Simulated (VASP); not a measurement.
# NiO (Fm-3m) in VASP: further runs

NiO is run at these levels: PBE+U; tasks: single point.

All numbers are computed with VASP 6.6.1; they aren't measurements. Logs are shortened: lines on timing, memory, paths and dates and some standing lists are left out, and cuts for length are marked.

**The experiment to reproduce.**

“Local correlations, non-local screening, multiplets, and band formation in NiO”, 2012, arxiv:1210.6675 quotes, for a bulk crystal of NiO: band gap 4.3 eV.

The runs below are set against these values where they give the same quantity.

### 1 The cell of the first run

Symmetry: Fm-3m, No. 225, cubic system. The conventional cell has a = 4.199 Å, b = 4.199 Å, c = 4.199 Å, α = 90.00°, β = 90.00°, γ = 90.00°. Within 2.8 Å of Ni (site symmetry m-3m) lie 6 O at 2.10 Å. Within 2.8 Å of O (site symmetry m-3m) lie 6 Ni at 2.10 Å.

### 2 Single point, PBE+U, collinear spin, antiferromagnetic start

Contents of INCAR:

```
PREC     = Accurate       # precision mode
ENCUT    = 520            # plane-wave cutoff, eV
EDIFF    = 1E-6           # SCF threshold, eV
ISMEAR   = -1             # smearing method
SIGMA    = 0.05           # smearing width, eV
LREAL    = F              # projectors in reciprocal space
LASPH    = T              # aspherical terms in the spheres
NELM     = 150            # most SCF steps
ALGO     = Normal         # electronic algorithm
ISIF     = 2              # what is computed and relaxed
LWAVE    = F              # write WAVECAR
LCHARG   = F              # write CHGCAR
ISPIN    = 2              # spin polarisation
MAGMOM   = 2 -2 0 0       # initial moments
LORBIT   = 11             # projections on sites
LMAXMIX  = 4              # l up to which the mixer works
LDAU     = T              # DFT+U
LDAUTYPE = 2            
LDAUL    = 2 -1           # shell
LDAUU    = 6.2 0          # U, eV
LDAUJ    = 0 0          
LDAUPRINT= 1            
GGA      = PE             # functional
NBANDS   = 28             # bands
ISYM     = 0
```

Contents of KPOINTS:

```
Automatic mesh
0
Gamma
  9 5 9
```

Contents of POSCAR:

```
NiO
1.0
    0.0000000000      2.0993200000      2.0993200000
    4.1986400000      0.0000000000      4.1986400000
    2.0993200000      2.0993200000      0.0000000000
Ni O
2 2
Direct
    0.0000000000      0.0000000000      0.0000000000
    0.0000000000      0.5000000000      0.0000000000
    0.5000000000      0.2500000000      0.5000000000
    0.5000000000      0.7500000000      0.5000000000
```

Potentials or basis: VASP PAW PBE potentials, release 64 (Ni, O).

Run with:

```
cat potpaw_PBE.64/Ni/POTCAR potpaw_PBE.64/O/POTCAR > POTCAR
mpirun -np 1 vasp_std > vasp.out
```

OUTCAR:

```text
PREC = Accurate
   ENCUT = 520
   EDIFF = 1E-6
   ISMEAR = -1
   LREAL = F
   LASPH = T
   NELM = 150
   ISIF = 2
   ISPIN = 2
   LORBIT = 11
   GGA = PE
   ISYM = 0

 ion  position               nearest neighbor table
   1  0.000  0.000  0.000-   4 2.10   3 2.10   4 2.10   3 2.10   4 2.10   3 2.10   2 2.97   2 2.97
                             2 2.97   2 2.97   2 2.97   2 2.97
   2  0.000  0.500  0.000-   3 2.10   3 2.10   4 2.10   3 2.10   4 2.10   4 2.10   1 2.97   1 2.97
                             1 2.97   1 2.97   1 2.97   1 2.97
   3  0.500  0.250  0.500-   1 2.10   1 2.10   2 2.10   1 2.10   2 2.10   2 2.10
   4  0.500  0.750  0.500-   2 2.10   1 2.10   2 2.10   1 2.10   2 2.10   1 2.10

IMPORTANT INFORMATION: All symmetrisations will be switched off!
NOSYMM: (Re-)initialisation of all symmetry stuff for point group C_1.

----------------------------------------------------------------------------------------

                                     Primitive cell

  volume of cell :      37.0080

  direct lattice vectors                    reciprocal lattice vectors
     0.000000000  2.099320000  2.099320000    -0.238172361  0.238172361  0.238172361
     4.198640000  0.000000000  4.198640000     0.119086180 -0.119086180  0.119086180
     2.099320000  2.099320000  0.000000000     0.238172361  0.238172361 -0.238172361

  length of vectors
     2.968886816  5.937773632  2.968886816     0.412526629  0.206263315  0.412526629

  position of ions in fractional coordinates (direct lattice)
     0.000000000  0.000000000  0.000000000
     0.000000000  0.500000000  0.000000000
     0.500000000  0.250000000  0.500000000
     0.500000000  0.750000000  0.500000000

  ion indices of the primitive-cell ions
   primitive index   ion index
                 1           1
                 2           2
                 3           3
                 4           4

----------------------------------------------------------------------------------------

 KPOINTS: Automatic mesh

Automatic generation of k-mesh.
 Grid dimensions read from file:
 generate k-points for:    9    5    9

 Generating k-lattice:

  Cartesian coordinates                     Fractional coordinates (reciprocal lattice)
    -0.026463596  0.026463596  0.026463596     0.111111111  0.000000000  0.000000000
     0.023817236 -0.023817236  0.023817236     0.000000000  0.200000000  0.000000000
     0.026463596  0.026463596 -0.026463596     0.000000000  0.000000000  0.111111111

  Length of vectors
     0.045836292  0.041252663  0.045836292

  Shift w.r.t. Gamma in fractional coordinates (k-lattice)
     0.000000000  0.000000000  0.000000000

 -----------------------------------------------------------------------------
|                                                                             |
|           W    W    AA    RRRRR   N    N  II  N    N   GGGG   !!!           |
|           W    W   A  A   R    R  NN   N  II  NN   N  G    G  !!!           |
|           W    W  A    A  R    R  N N  N  II  N N  N  G       !!!           |
|           W WW W  AAAAAA  RRRRR   N  N N  II  N  N N  G  GGG   !            |
|           WW  WW  A    A  R   R   N   NN  II  N   NN  G    G                |
|           W    W  A    A  R    R  N    N  II  N    N   GGGG   !!!           |
[... 125 lines left out ...]
 -0.0000 -0.0000 -0.0001  0.9814 -0.0002
  0.0000 -0.0002  0.0000 -0.0002  0.1522

 occupancies and eigenvectors

  o =  0.1522  v =  0.0000  0.0000  0.0000  0.0000  0.0000 -0.0000  0.0003 -0.0868  0.0002  0.9962      0.0000  0.0000  0.0000  0.0000  0.0000  0.0000  0.0000  0.0000  0.0000  0.0000
  o =  0.1523  v =  0.0000  0.0000  0.0000  0.0000  0.0000  0.0003 -0.0001  0.9962  0.0002  0.0868      0.0000  0.0000  0.0000  0.0000  0.0000  0.0000  0.0000  0.0000  0.0000  0.0000
  o =  0.9814  v =  0.0000  0.0000  0.0000  0.0000  0.0000 -0.0829 -0.5802  0.0001 -0.8102  0.0004      0.0000  0.0000  0.0000  0.0000  0.0000  0.0000  0.0000  0.0000  0.0000  0.0000
  o =  0.9814  v =  0.0000  0.0000  0.0000  0.0000  0.0000  0.5909 -0.6833 -0.0003  0.4289  0.0001      0.0000  0.0000  0.0000  0.0000  0.0000  0.0000  0.0000  0.0000  0.0000  0.0000
  o =  0.9814  v =  0.0000  0.0000  0.0000  0.0000  0.0000  0.8025  0.4432 -0.0001 -0.3995 -0.0000      0.0000  0.0000  0.0000  0.0000  0.0000  0.0000  0.0000  0.0000  0.0000  0.0000
  o =  0.9832  v =  0.5921  0.5960 -0.0000 -0.5424 -0.0000  0.0000  0.0000  0.0000  0.0000  0.0000      0.0000  0.0000  0.0000  0.0000  0.0000  0.0000  0.0000  0.0000  0.0000  0.0000
  o =  0.9832  v =  0.7597 -0.6374 -0.0008  0.1289  0.0003  0.0000  0.0000  0.0000  0.0000  0.0000      0.0000  0.0000  0.0000  0.0000  0.0000  0.0000  0.0000  0.0000  0.0000  0.0000
  o =  0.9832  v =  0.2689  0.4884 -0.0003  0.8302 -0.0008  0.0000  0.0000  0.0000  0.0000  0.0000      0.0000  0.0000  0.0000  0.0000  0.0000  0.0000  0.0000  0.0000  0.0000  0.0000
  o =  1.0293  v =  0.0006 -0.0001  0.9362  0.0005  0.3515  0.0000  0.0000  0.0000  0.0000  0.0000      0.0000  0.0000  0.0000  0.0000  0.0000  0.0000  0.0000  0.0000  0.0000  0.0000
  o =  1.0293  v = -0.0002  0.0007 -0.3515  0.0004  0.9362  0.0000  0.0000  0.0000  0.0000  0.0000      0.0000  0.0000  0.0000  0.0000  0.0000  0.0000  0.0000  0.0000  0.0000  0.0000

atom =   2  type =  1  l = 2

 onsite density matrix

spin component  1

  0.9814  0.0000 -0.0002 -0.0000 -0.0000
  0.0000  0.9814  0.0001 -0.0000 -0.0002
 -0.0002  0.0001  0.1523 -0.0001  0.0000
 -0.0000 -0.0000 -0.0001  0.9814 -0.0002
 -0.0000 -0.0002  0.0000 -0.0002  0.1522

spin component  2

  0.9832 -0.0000  0.0000  0.0000  0.0000
 -0.0000  0.9832 -0.0000  0.0000  0.0000
  0.0000 -0.0000  1.0293  0.0000 -0.0000
  0.0000  0.0000  0.0000  0.9832  0.0000
  0.0000  0.0000 -0.0000  0.0000  1.0293

 occupancies and eigenvectors

  o =  0.1522  v = -0.0000  0.0003 -0.0849  0.0002  0.9964  0.0000  0.0000  0.0000  0.0000  0.0000      0.0000  0.0000  0.0000  0.0000  0.0000  0.0000  0.0000  0.0000  0.0000  0.0000
  o =  0.1523  v =  0.0003 -0.0001  0.9964  0.0002  0.0849  0.0000  0.0000  0.0000  0.0000  0.0000      0.0000  0.0000  0.0000  0.0000  0.0000  0.0000  0.0000  0.0000  0.0000  0.0000
  o =  0.9814  v = -0.0815 -0.5810  0.0001 -0.8098  0.0004  0.0000  0.0000  0.0000  0.0000  0.0000      0.0000  0.0000  0.0000  0.0000  0.0000  0.0000  0.0000  0.0000  0.0000  0.0000
  o =  0.9814  v =  0.5900 -0.6830 -0.0003  0.4306  0.0001  0.0000  0.0000  0.0000  0.0000  0.0000      0.0000  0.0000  0.0000  0.0000  0.0000  0.0000  0.0000  0.0000  0.0000  0.0000
  o =  0.9814  v =  0.8033  0.4427 -0.0001 -0.3984 -0.0000  0.0000  0.0000  0.0000  0.0000  0.0000      0.0000  0.0000  0.0000  0.0000  0.0000  0.0000  0.0000  0.0000  0.0000  0.0000
  o =  0.9832  v =  0.0000  0.0000  0.0000  0.0000  0.0000  0.5996  0.5904 -0.0000 -0.5402 -0.0000      0.0000  0.0000  0.0000  0.0000  0.0000  0.0000  0.0000  0.0000  0.0000  0.0000
  o =  0.9832  v =  0.0000  0.0000  0.0000  0.0000  0.0000  0.6596 -0.7469 -0.0007 -0.0842  0.0005      0.0000  0.0000  0.0000  0.0000  0.0000  0.0000  0.0000  0.0000  0.0000  0.0000
  o =  0.9832  v =  0.0000  0.0000  0.0000  0.0000  0.0000  0.4532  0.3058 -0.0005  0.8373 -0.0007      0.0000  0.0000  0.0000  0.0000  0.0000  0.0000  0.0000  0.0000  0.0000  0.0000
  o =  1.0293  v =  0.0000  0.0000  0.0000  0.0000  0.0000  0.0006 -0.0001  0.9250  0.0005  0.3800      0.0000  0.0000  0.0000  0.0000  0.0000  0.0000  0.0000  0.0000  0.0000  0.0000
  o =  1.0293  v =  0.0000  0.0000  0.0000  0.0000  0.0000 -0.0003  0.0007 -0.3800  0.0004  0.9250      0.0000  0.0000  0.0000  0.0000  0.0000  0.0000  0.0000  0.0000  0.0000  0.0000

 number of electron      32.0000021 magnetization       0.0000000

 Free energy of the ion-electron system (eV)
  ---------------------------------------------------
  ext. energy  EPLUGINS =         0.00000000
  ---------------------------------------------------
  free energy    TOTEN  =       -20.47656652 eV

  energy without entropy =      -20.47656652  energy(sigma->0) =      -20.47656652

 E-fermi :   7.1064     XC(G=0): -12.5523

 val. band max:        6.0482636434   @ k =   0.0000   0.4000   0.0000
 cond. band min:       9.3931298909   @ k =   0.0000   0.0000   0.0000
 fundamental gap:      3.3448662475
 Fermi energy:         7.1063754385

 spin component 1

 k-point     1 :       0.0000    0.0000    0.0000
  band No.  band energies     occupation
      1     -12.0463      1.00000
      2     -10.6450      1.00000
      3      -0.7671      1.00000
      4      -0.0688      1.00000
      5      -0.0688      1.00000
      6       1.8606      1.00000
[... 1481 lines left out ...]
     27      27.4538      0.00000
     28      28.3094      0.00000

 [... further k-points ...]

------------------------ aborting loop because EDIFF is reached ----------------------------------------

  FORCE on cell =-STRESS in cart. coord.  units (eV):
  Direction    XX          YY          ZZ          XY          YZ          ZX
  --------------------------------------------------------------------------------------
  -------------------------------------------------------------------------------------
  Total       -0.4683890     -0.4699385     -0.4711131      0.0150956      0.0150946     -0.0151199
  in kB      -20.2778242    -20.3449063    -20.3957597      0.6535311      0.6534867     -0.6545814
  external PRESSURE =     -20.3394967 kB  Pullay stress =       0.0000000 kB

 VOLUME and BASIS-vectors are now :
 -----------------------------------------------------------------------------
  energy-cutoff  :      520.00
  volume of cell :       37.01
      direct lattice vectors                 reciprocal lattice vectors
     0.000000000  2.099320000  2.099320000    -0.238172361  0.238172361  0.238172361
     4.198640000  0.000000000  4.198640000     0.119086180 -0.119086180  0.119086180
     2.099320000  2.099320000  0.000000000     0.238172361  0.238172361 -0.238172361

 POSITION                                       TOTAL-FORCE (eV/Angst)
 -----------------------------------------------------------------------------------
      0.00000      0.00000      0.00000        -0.000000      0.000000      0.000000
      2.09932      0.00000      2.09932         0.000000     -0.000000     -0.000000
      2.09932      2.09932      2.09932        -0.000000     -0.000000     -0.000002
      4.19864      2.09932      4.19864         0.000000      0.000000      0.000002
 -----------------------------------------------------------------------------------
    total drift:                               -0.000001      0.000001     -0.000001

  FREE ENERGIE OF THE ION-ELECTRON SYSTEM (eV)
  ---------------------------------------------------
  free  energy   TOTEN  =       -20.4765665178 eV

  energy  without entropy=      -20.4765665178  energy(sigma->0) =      -20.47656652

 total charge

# of ion       s       p       d       tot
------------------------------------------
    1        0.337   0.410   8.230   8.977
    2        0.337   0.410   8.230   8.977
    3        1.550   3.466   0.000   5.015
    4        1.550   3.466   0.000   5.015
--------------------------------------------------
tot          3.774   7.752  16.460  27.985

 magnetization (x)

# of ion       s       p       d       tot
------------------------------------------
    1       -0.002  -0.005   1.757   1.751
    2        0.002   0.005  -1.757  -1.751
    3        0.000   0.000   0.000   0.000
    4       -0.000   0.000   0.000   0.000
--------------------------------------------------
tot         -0.000   0.000  -0.000  -0.000
```

It took 3.9 min on 1 thread of Intel Xeon 6975P-C (Granite Rapids), shared host; peak memory 0.41 GiB.

What came out:

```
Free energy                                           : -20.4766 eV
Pressure                                              : -2.0 GPa
Band gap on the k mesh                                : 3.34 eV
Net moment                                            : 0.00 μB per cell
Site moments                                          : Ni +1.75, -1.75; O +0.00 μB
Valence electrons inside the program's atomic spheres : Ni 8.98; O 5.01
```

Stress tensor (GPa, compression positive):
```
-2.03  0.07 -0.07
 0.07 -2.03  0.07
-0.07  0.07 -2.04
```

Eigenvalues of the final occupation matrices:
| site | spin | trace | eigenvalues |
| --- | --- | --- | --- |
| site 1 d | 1 | 5.01 | 0.98 0.98 0.98 1.03 1.03 |
| site 1 d | 2 | 3.25 | 0.15 0.15 0.98 0.98 0.98 |
| site 2 d | 1 | 3.25 | 0.15 0.15 0.98 0.98 0.98 |
| site 2 d | 2 | 5.01 | 0.98 0.98 0.98 1.03 1.03 |

Caveat: an odd mesh through Γ misses points on the zone boundary, where band edges can lie. The state reached can hang on the start; a lower one may exist.

(Part 1 of 2 ends here.)
